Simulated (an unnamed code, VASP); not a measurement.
# CdS in VASP and in the unnamed code

```
Cd S
1.0
    -3.62531    2.09619   -0.01260
    -3.62936   -2.10297   -0.00968
    -0.07395   -0.00943   13.68842
Cd S
4 4
Direct
  0.78020 0.78037 0.33692
  0.77980 0.78520 0.83667
  0.11765 0.10733 0.08685
  0.11089 0.11689 0.58677
  0.11343 0.11398 0.39926
  0.11314 0.11838 0.89921
  0.78375 0.77324 0.14933
  0.77802 0.78148 0.64906
```

Change from the starting cell: cell x2, atoms moved at random (sigma 0.1 Å) and cell strained at random (1.5 %), then relaxed without symmetry.

Alike in both runs: functional PBE; k mesh 4 × 4 × 1; occupations gaussian, width 0.1 eV; no spin polarisation.

The unnamed code relaxed the structure, and its values are those at the end. VASP's run is a single point on that final structure, the one shown.

|  | VASP | unnamed code |
| --- | --- | --- |
| version | VASP 6.6.1 | unnamed code |
| potentials or method | VASP PAW PBE potentials, release 64 (Cd, S) | scalar-relativistic, plane waves, PAW |
| plane-wave cutoff (eV) | 520 | 420 |
| valence electrons in the cell | 72 | 104 |

The unnamed code gave:

- gap on the k mesh at the Fermi level (eV): 1.09
- least direct gap on the mesh (eV): 1.09
- pressure (GPa): 0.0
- rms of the force components (eV/Å): 0.008

Which values does VASP return?

gap on the k mesh at the Fermi level (eV): 1.09; least direct gap on the mesh (eV): 1.09; pressure (GPa): 0.3; rms of the force components (eV/Å): 0.008.

VASP's potentials hold 72 valence electrons a cell and the unnamed code's 104, so a difference there can come from the potentials and not from the codes.

The k mesh is coarse, so the values compare programs but aren't converged.

Time and hardware:

- unnamed code: 42 s of wall time on 1 thread of an Arm Neoverse V1, started by `dft run input.yaml --threads 1 --pin off --max-ram 2560MiB --backend cpu --events-out ev --progress --plain --runs-dir out`.

Each run was timed once on a shared host, so it is rough. The unnamed code's time covers its whole relaxation, of 4 steps. The unnamed code was a development build. These times show the scale of the cost.
